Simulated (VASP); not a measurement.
# Ru (P6_3/mmc) in VASP: single point with r2SCAN+rVV10

Aim: the single point of Ru with r2SCAN+rVV10.

Program: VASP 6.6.1. These are calculated values, not measurements. Logs are shortened: lines on timing, memory, paths and dates and some standing lists are left out, and cuts for length are marked.

## 1. The cell of the first run

The structure is hexagonal, space group P6_3/mmc (No. 194). The conventional cell has a = 2.696 Å, b = 2.696 Å, c = 4.259 Å, α = 90.00°, β = 90.00°, γ = 120.00°. Within 3.5 Å of Ru (site symmetry -6m2) lie 12 Ru at 2.64 to 2.70 Å.

## 2. Single point, r2SCAN+rVV10

File POSCAR:

```
Ru
1.0
    2.6961524697      0.0000000000      0.0000000000
   -1.3480762348      2.3349365312      0.0000000000
    0.0000000000      0.0000000000      4.2585107629
Ru
2
Direct
    0.3333333333      0.6666666667      0.2500000000
    0.6666666667      0.3333333333      0.7500000000
```

File INCAR.step1:

```
ALGO = Normal ; EDIFF = 1E-5
ENCUT = 550 ; GGA = PE
GGA_COMPAT = False ; ISMEAR = 0
LASPH = True ; LCHARG = False
LREAL = False ; LWAVE = True
NBANDS = 21 ; NELM = 120
PREC = Accurate ; SIGMA = 0.1
```

File INCAR.step2:

```
ALGO = Normal ; BPARAM = 11.95
CPARAM = 0.0093 ; EDIFF = 1E-6
ENCUT = 550 ; GGA_COMPAT = False
ISIF = 2 ; ISMEAR = 0
ISTART = 1 ; IVDW_NL = 2
LASPH = True ; LCHARG = False
LMIXTAU = True ; LREAL = False
LUSE_VDW = True ; LWAVE = False
METAGGA = R2SCAN ; NBANDS = 21
NELM = 120 ; PREC = Accurate
SIGMA = 0.1
```

File KPOINTS:

```
k-points
0
Gamma
  18 18 10
```

Potentials or basis: VASP PAW PBE potentials, release 64 (Ru_pv).

Started as:

```console
$ cat potpaw_PBE.64/Ru_pv/POTCAR > POTCAR
$ cp INCAR.step1 INCAR
$ mpirun -np 1 vasp_std > vasp.out
$ cp INCAR.step2 INCAR
$ mpirun -np 1 vasp_std > vasp.out
```

OUTCAR:

```text
BPARAM = 11.95
   EDIFF = 1E-6
   ENCUT = 550
   ISIF = 2
   ISMEAR = 0
   ISTART = 1
   IVDW_NL = 2
   LASPH = True
   LREAL = False
   METAGGA = R2SCAN
   NELM = 120
   PREC = Accurate

 ion  position               nearest neighbor table
   1  0.333  0.667  0.250-   2 2.64   2 2.64   2 2.64   2 2.64   2 2.64   2 2.64
   2  0.667  0.333  0.750-   1 2.64   1 2.64   1 2.64   1 2.64   1 2.64   1 2.64

  LATTYP: Found a hexagonal cell.
 ALAT       =     2.6961524697
 C/A-ratio  =     1.5794769809

  Lattice vectors:

 A1 = (   2.6961524697,   0.0000000000,   0.0000000000)
 A2 = (  -1.3480762348,   2.3349365312,   0.0000000000)
 A3 = (   0.0000000000,   0.0000000000,   4.2585107629)

Analysis of symmetry for initial positions (statically):
=====================================================================
 Subroutine PRICEL returns:
 Original cell was already a primitive cell.

 Routine SETGRP: Setting up the symmetry group for a
 hexagonal supercell.

 Subroutine GETGRP returns: Found 24 space group operations
 (whereof 12 operations were pure point group operations)
 out of a pool of 24 trial point group operations.

The static configuration has the point symmetry D_3d.
 The point group associated with its full space group is D_6h.

Analysis of symmetry for dynamics (positions and initial velocities):
=====================================================================
 Subroutine PRICEL returns:
 Original cell was already a primitive cell.

 Routine SETGRP: Setting up the symmetry group for a
 hexagonal supercell.

 Subroutine GETGRP returns: Found 24 space group operations
 (whereof 12 operations were pure point group operations)
 out of a pool of 24 trial point group operations.

The dynamic configuration has the point symmetry D_3d.
 The point group associated with its full space group is D_6h.

 Subroutine INISYM returns: Found 24 space group operations
 (whereof 12 operations are pure point group operations),
 and found     1 'primitive' translations

----------------------------------------------------------------------------------------

                                     Primitive cell

  volume of cell :      26.8088

  direct lattice vectors                    reciprocal lattice vectors
     2.696152470  0.000000000  0.000000000     0.370898905  0.214138583  0.000000000
    -1.348076235  2.334936531  0.000000000     0.000000000  0.428277166  0.000000000
     0.000000000  0.000000000  4.258510763     0.000000000  0.000000000  0.234823875

  length of vectors
     2.696152470  2.696152470  4.258510763     0.428277166  0.428277166  0.234823875

  position of ions in fractional coordinates (direct lattice)
     0.333333333  0.666666667  0.250000000
     0.666666667  0.333333333  0.750000000

  ion indices of the primitive-cell ions
   primitive index   ion index
                 1           1
                 2           2

----------------------------------------------------------------------------------------

 KPOINTS: k-points

Automatic generation of k-mesh.
 Grid dimensions read from file:
 generate k-points for:   18   18   10

 Generating k-lattice:

  Cartesian coordinates                     Fractional coordinates (reciprocal lattice)
     0.020605495  0.011896588  0.000000000     0.055555556  0.000000000  0.000000000
     0.000000000  0.023793176  0.000000000     0.000000000  0.055555556  0.000000000
     0.000000000  0.000000000  0.023482388     0.000000000  0.000000000  0.100000000

  Length of vectors
     0.023793176  0.023793176  0.023482388

  Shift w.r.t. Gamma in fractional coordinates (k-lattice)
     0.000000000  0.000000000  0.000000000

 Subroutine IBZKPT returns following result:
 ===========================================

 Found    222 irreducible k-points:

 Following reciprocal coordinates:
            Coordinates               Weight
  0.000000  0.000000  0.000000      1.000000
  0.055556  0.000000  0.000000      6.000000
  0.111111  0.000000  0.000000      6.000000
  0.166667  0.000000  0.000000      6.000000
  0.222222  0.000000  0.000000      6.000000
  0.277778  0.000000  0.000000      6.000000
[... 16 lines left out ...]
  0.333333  0.111111  0.000000     12.000000
  0.388889  0.111111  0.000000     12.000000
 [... further k-points ...]
   k-points           NKPTS =    222   k-points in BZ     NKDIM =    222   number of bands    NBANDS=     21
   number of dos      NEDOS =    301   number of ions     NIONS =      2
   total plane-waves  NPLWV =  20736
   dimension x,y,z NGX =    24 NGY =   24 NGZ =   36
   dimension x,y,z NGXF=    48 NGYF=   48 NGZF=   72
   ions per type =               2
   NGX,Y,Z   is equivalent  to a cutoff of  14.80, 14.80, 14.05 a.u.
   NGXF,Y,Z  is equivalent  to a cutoff of  29.60, 29.60, 28.11 a.u.
 SYSTEM =  unknown system
   PREC   = accura    normal or accurate (medium, high low for compatibility)
   ISTART =      1    job   : 0-new  1-cont  2-samecut
   ICHARG =      0    charge: 1-file 2-atom 10-const
   ISPIN  =      1    spin polarized calculation?
   LNONCOLLINEAR =      F non collinear calculations
   LSORBIT =      F    spin-orbit coupling
   LASPH  =      T    aspherical Exc in radial PAW
   ENCUT  =  550.0 eV  40.42 Ry    6.36 a.u.   5.16  5.16  8.14*2*pi/ulx,y,z
   NELM   =    120;   NELMIN=  2; NELMDL=  0     # of ELM steps
   EDIFF  = 0.1E-05   stopping-criterion for ELM
   LREAL  =      F    real-space projection
[... 7 lines left out ...]
   TEBEG  =    0.0;   TEEND  =   0.0 temperature during run
   PSTRESS=    0.0 pullay stress
   NELECT =      28.0000    total number of electrons
   NUPDOWN=      -1.0000    fix difference up-down
   EMIN   =  10.00;   EMAX   =-10.00  energy-range for DOS
   EFERMI =   0.00;   METHOD = LEGACY
   ISMEAR =     0;   SIGMA  =   0.10  broadening in eV -4-tet -1-fermi 0-gaus
   EFERMI_NEDOS =   21; number of points for ismear=-14 and -15
   IALGO  =     38    algorithm
   IMIX   =      4    mixing-type and parameters
     AMIX     =   0.40;   BMIX     =  1.00
     AMIX_MAG =   1.60;   BMIX_MAG =  1.00
  volume/ion in A,a.u.               =      13.40        90.46
  Fermi-wavevector in a.u.,A,eV,Ry     =   1.660995  3.138826 37.537189  2.758906
  Thomas-Fermi vector in A             =   2.748135
   LORBIT       =      0    0 simple, 1 ext, 2 COOP (PROOUT), +10 PAW based schemes
   METAGGA = R2SCAN    functional components
   LHFCALC =     F    Hartree Fock is set to
   AEXX    =    0.0000 exact exchange contribution
   IVDW_NL    =     2    kernel type
   BPARAM     =11.9500
   IVDW    =     0    specifies the selected vdW correction
   LEPSILON=     F    determine dielectric tensor
   LRPA    =     F    only Hartree local field effects (RPA)
 non-spin polarized calculation
 Gauss-broadening in eV      SIGMA  =   0.10
  energy-cutoff  :      550.00
  volume of cell :       26.81
 maximum number of plane-waves:       808
 NGX is ok and might be reduce to    24

 number of electron      27.9999998 magnetization

 Free energy of the ion-electron system (eV)
  ---------------------------------------------------
  ext. energy  EPLUGINS =         0.00000000
  ---------------------------------------------------
  free energy    TOTEN  =       -50.38267000 eV

  energy without entropy =      -50.37393914  energy(sigma->0) =      -50.37830457

 E-fermi :  12.9492     XC(G=0): -15.5240

 val. band max:       12.9451927106   @ k =   0.4444   0.1111   0.5000
 cond. band min:      12.9493100962   @ k =   0.1667   0.1111   0.3000
 fundamental gap:      0.0041173856
 Fermi energy:        12.9491649715

 k-point     1 :       0.0000    0.0000    0.0000
  band No.  band energies     occupation
      1     -32.1805      2.00000
      2     -31.1296      2.00000
      3     -31.1296      2.00000
      4     -30.9373      2.00000
      5     -30.9373      2.00000
      6     -30.8884      2.00000
[... 13 lines left out ...]
     20      21.3570      0.00000
     21      23.9687      0.00000

 k-point     2 :       0.0556    0.0000    0.0000
  band No.  band energies     occupation
      1     -32.1686      2.00000
      2     -31.1549      2.00000
      3     -31.1382      2.00000
      4     -30.9639      2.00000
      5     -30.9407      2.00000
      6     -30.8939      2.00000
[... 13 lines left out ...]
     20      21.3570      0.00000
     21      23.9500      0.00000

 k-point     3 :       0.1111    0.0000    0.0000
  band No.  band energies     occupation
      1     -32.1336      2.00000
      2     -31.2278      2.00000
      3     -31.1624      2.00000
      4     -31.0395      2.00000
      5     -30.9507      2.00000
      6     -30.9105      2.00000
[... 13 lines left out ...]
     20      21.3570      0.00000
     21      23.8900      0.00000

 k-point     4 :       0.1667    0.0000    0.0000
  band No.  band energies     occupation
      1     -32.0776      2.00000
      2     -31.3396      2.00000
      3     -31.1986      2.00000
      4     -31.1532      2.00000
      5     -30.9670      2.00000
      6     -30.9382      2.00000
[... 13 lines left out ...]
     20      21.3570      0.00000
     21      23.7862      0.00000

 k-point     5 :       0.2222    0.0000    0.0000
  band No.  band energies     occupation
      1     -32.0041      2.00000
      2     -31.4767      2.00000
      3     -31.2891      2.00000
      4     -31.2417      2.00000
      5     -30.9879      2.00000
      6     -30.9769      2.00000
[... 13 lines left out ...]
     20      21.3570      0.00000
     21      23.6525      0.00000
[... 382 lines left out ...]
     20      22.0623      0.00000
     21      23.5925      0.00000

 k-point    22 :       0.2778    0.1111    0.0000
  band No.  band energies     occupation
      1     -31.7989      2.00000
      2     -31.7439      2.00000
      3     -31.5921      2.00000
      4     -31.3430      2.00000
      5     -31.1006      2.00000
      6     -31.0908      2.00000
[... 13 lines left out ...]
     20      23.4621      0.00000
     21      23.5093      0.00000

 k-point    23 :       0.3333    0.1111    0.0000
  band No.  band energies     occupation
      1     -31.8480      2.00000
      2     -31.7104      2.00000
      3     -31.6620      2.00000
      4     -31.3957      2.00000
      5     -31.1621      2.00000
      6     -31.1143      2.00000
[... 13 lines left out ...]
     20      22.4676      0.00000
     21      24.4614      0.00000

 k-point    24 :       0.3889    0.1111    0.0000
  band No.  band energies     occupation
      1     -31.9156      2.00000
      2     -31.7075      2.00000
      3     -31.6386      2.00000
      4     -31.4296      2.00000
      5     -31.2163      2.00000
      6     -31.1296      2.00000
[... 13 lines left out ...]
     20      21.3570      0.00000
     21      24.8058      0.00000

 [... further k-points ...]

------------------------ aborting loop because EDIFF is reached ----------------------------------------

  FORCE on cell =-STRESS in cart. coord.  units (eV):
  Direction    XX          YY          ZZ          XY          YZ          ZX
  --------------------------------------------------------------------------------------
  -------------------------------------------------------------------------------------
  Total        0.2572531      0.2572531      0.2809642      0.0000000      0.0000000      0.0000000
  in kB       15.3742497     15.3742497     16.7913017      0.0000000      0.0000000      0.0000000
  external PRESSURE =      15.8466004 kB  Pullay stress =       0.0000000 kB

 VOLUME and BASIS-vectors are now :
 -----------------------------------------------------------------------------
  energy-cutoff  :      550.00
  volume of cell :       26.81
      direct lattice vectors                 reciprocal lattice vectors
     2.696152470  0.000000000  0.000000000     0.370898905  0.214138583  0.000000000
    -1.348076235  2.334936531  0.000000000     0.000000000  0.428277166  0.000000000
     0.000000000  0.000000000  4.258510763     0.000000000  0.000000000  0.234823875

 POSITION                                       TOTAL-FORCE (eV/Angst)
 -----------------------------------------------------------------------------------
     -0.00000      1.55662      1.06463         0.000000      0.000000      0.000000
      1.34808      0.77831      3.19388        -0.000000     -0.000000      0.000000
 -----------------------------------------------------------------------------------
    total drift:                               -0.000000      0.000000     -0.000000

  FREE ENERGIE OF THE ION-ELECTRON SYSTEM (eV)
  ---------------------------------------------------
  free  energy   TOTEN  =       -50.3826699958 eV

  energy  without entropy=      -50.3739391435  energy(sigma->0) =      -50.37830457
```

It took 4.9 min on 1 thread of Intel Xeon 8481C, shared host; peak memory 0.33 GiB.

Results:

```yaml
Free_energy: -50.3827 eV
Pressure: 1.6 GPa
Band_gap_on_the_k_mesh: zero (bands 14 and 15 overlap by 3.32 eV)
```

Stress tensor (GPa, compression positive):
```
1.54 0.00 0.00
0.00 1.54 0.00
0.00 0.00 1.68
```

Caveat: the PAW data sets were made with another functional, which shifts forces and pressure a little.
